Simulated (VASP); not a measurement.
A run of VASP 6.6.1 is set up as follows.

INCAR

```
PREC     = Accurate       # precision mode
ENCUT    = 520            # plane-wave cutoff, eV
EDIFF    = 1E-7           # SCF threshold, eV
ISMEAR   = 0              # smearing method
SIGMA    = 0.1            # smearing width, eV
LREAL    = F              # projectors in reciprocal space
LASPH    = T              # aspherical terms in the spheres
NELM     = 120            # most SCF steps
ALGO     = Normal         # electronic algorithm
ISIF     = 2              # what is computed and relaxed
LWAVE    = F              # write WAVECAR
LCHARG   = F              # write CHGCAR
LDIPOL   = T            
IDIPOL   = 3            
DIPOL    = 0.5 0.5 0.500
GGA      = PS             # functional
IBRION   = 2              # ionic algorithm
NSW      = 90             # ionic steps
EDIFFG   = -0.03          # ionic threshold
GGA_COMPAT= F            
NELMIN   = 4            
NELMDL   = -8
```

Contents of KPOINTS:

```
regular mesh
0
Gamma
  11 11 1
```

The input POSCAR:

```
Os
1.0
    2.7013757170      0.0000000000      0.0000000000
    0.0000000000      2.7013757170      0.0000000000
    0.0000000000      0.0000000000     22.7304832641
Os
4
Selective dynamics
Direct
    0.5000000000      0.5000000000      0.3739471749  F F F
    0.0000000000      0.0000000000      0.4579823916  F F F
    0.5000000000      0.5000000000      0.5420176084  T T T
    0.0000000000      0.0000000000      0.6260528251  T T T
```

Potentials or basis: VASP PAW PBE potentials, release 64 (Os).

Launch:

```console
$ cat potpaw_PBE.64/Os/POTCAR > POTCAR
$ mpirun -np 1 vasp_std > vasp.out
```

Problem. What does it give for the energy gained by relaxing?

Solution. 22.2 meV/atom.

Problem. Estimate the band gap on the k mesh.

Solution. Zero (bands 16 and 17 overlap by 2.10 eV).

The path:
```
step  energy change (eV)  largest force on free atoms (eV/Å)  pressure (GPa)
   1              0.0000                              1.4262           -5.79
   2             -0.0875                              0.1425           -4.59
   3             -0.0877                              0.0808           -4.50
   4             -0.0877                              0.1056           -4.54
   5             -0.0882                              0.0809           -4.46
   6             -0.0887                              0.0315           -4.30
   7             -0.0888                              0.0156           -4.23
```

Caveat: the PAW data sets were made with another functional, which shifts forces and pressure a little; spin-orbit coupling is left out, which moves the levels of the heavy elements.

A run of the PBEsol relaxation behind this (4 atoms in its input) took 7.1 min (wall time) on one MPI rank of Intel Xeon Platinum 8259CL (Skylake/Cascade Lake). The host was shared with other jobs, which can slow a run.
